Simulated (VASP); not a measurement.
Here is a VASP 6.6.1 calculation.

INCAR

```
PREC = Accurate ; ENCUT = 700
EDIFF = 1E-6 ; ISMEAR = -1
SIGMA = 0.05 ; LREAL = Auto
LASPH = True ; NELM = 120
ALGO = Normal ; ISIF = 2
LWAVE = False ; LCHARG = False
GGA = PS ; NBANDS = 180
ISYM = -1 ; GGA_COMPAT = False
```

The input KPOINTS:

```
explicit points
1
Reciprocal
  0.25000000   0.25000000   0.25000000 1
```

Contents of POSCAR:

```
Sr4Hf3ZrO12
1.0
    8.1477171963      0.0000000000      0.0000000000
    0.0000000000      8.1477171963      0.0000000000
    0.0000000000      0.0000000000      8.1477171963
Sr Zr Hf O
8 2 6 24
Direct
    0.9999640000      0.9880810000      0.9827010000
    0.9999360000      0.9823440000      0.4901610000
    0.9999270000      0.4828920000      0.9875840000
    0.9999080000      0.4895300000      0.4828030000
    0.4996650000      0.0109400000      0.0177560000
    0.4996660000      0.0175710000      0.5129800000
    0.4996550000      0.5181290000      0.0104040000
    0.4996400000      0.5124010000      0.5178510000
    0.2497900000      0.2502390000      0.2502780000
    0.7497980000      0.2502430000      0.2502740000
    0.2497970000      0.2502400000      0.7502780000
    0.2497940000      0.7502370000      0.2502760000
    0.2497970000      0.7502400000      0.7502690000
    0.7498000000      0.2502390000      0.7502800000
    0.7497960000      0.7502420000      0.2502730000
    0.7497940000      0.7502420000      0.7502730000
    0.2083230000      0.2169980000      0.9992840000
    0.2912750000      0.2834820000      0.5012730000
    0.2876340000      0.7835000000      0.0003690000
    0.2119450000      0.7169820000      0.5001750000
    0.7908930000      0.2148380000      0.9993000000
    0.7087200000      0.2856460000      0.5012610000
    0.7123060000      0.7856820000      0.0003250000
    0.7872820000      0.7148090000      0.5002240000
    0.9997680000      0.2209670000      0.2990140000
    0.9997830000      0.2944150000      0.7201640000
    0.9997620000      0.7972000000      0.2238340000
    0.9997680000      0.7230580000      0.7941460000
    0.4998310000      0.2795120000      0.2015400000
    0.4998160000      0.2060620000      0.7803940000
    0.4998250000      0.7032710000      0.2767080000
    0.4998190000      0.7774210000      0.7063820000
    0.2909510000      0.9995280000      0.2834550000
    0.2121180000      0.0000290000      0.7168230000
    0.2086370000      0.5009470000      0.2171020000
    0.2874720000      0.5004500000      0.7837230000
    0.7090340000      0.9994890000      0.2856010000
    0.7870560000      0.0000730000      0.7146140000
    0.7905660000      0.5009970000      0.2149500000
    0.7125400000      0.5004090000      0.7859410000
```

Potentials or basis: VASP PAW PBE potentials, release 64 (Sr_sv, Zr_sv, Hf_pv, O).

The run is started by

```console
$ cat potpaw_PBE.64/Sr_sv/POTCAR potpaw_PBE.64/Zr_sv/POTCAR potpaw_PBE.64/Hf_pv/POTCAR potpaw_PBE.64/O/POTCAR > POTCAR
$ mpirun -np 1 vasp_std > vasp.out
```

(1) Predict the band gap on the k mesh.

(2) Predict the largest force.

## Answers

(1) 4.61 eV.

(2) 0.175 eV/Å.

Caveat: the PAW data sets were made with another functional, which shifts forces and pressure a little; spin-orbit coupling is left out, which moves the levels of the heavy elements; a shifted mesh leaves out Γ, where band edges can lie.

Cost: the PBEsol single point behind this (40 atoms in its input) needed 5.1 min of wall time on one MPI rank of AMD EPYC 7R13 (Zen 3). The host was shared, so the time is rough.
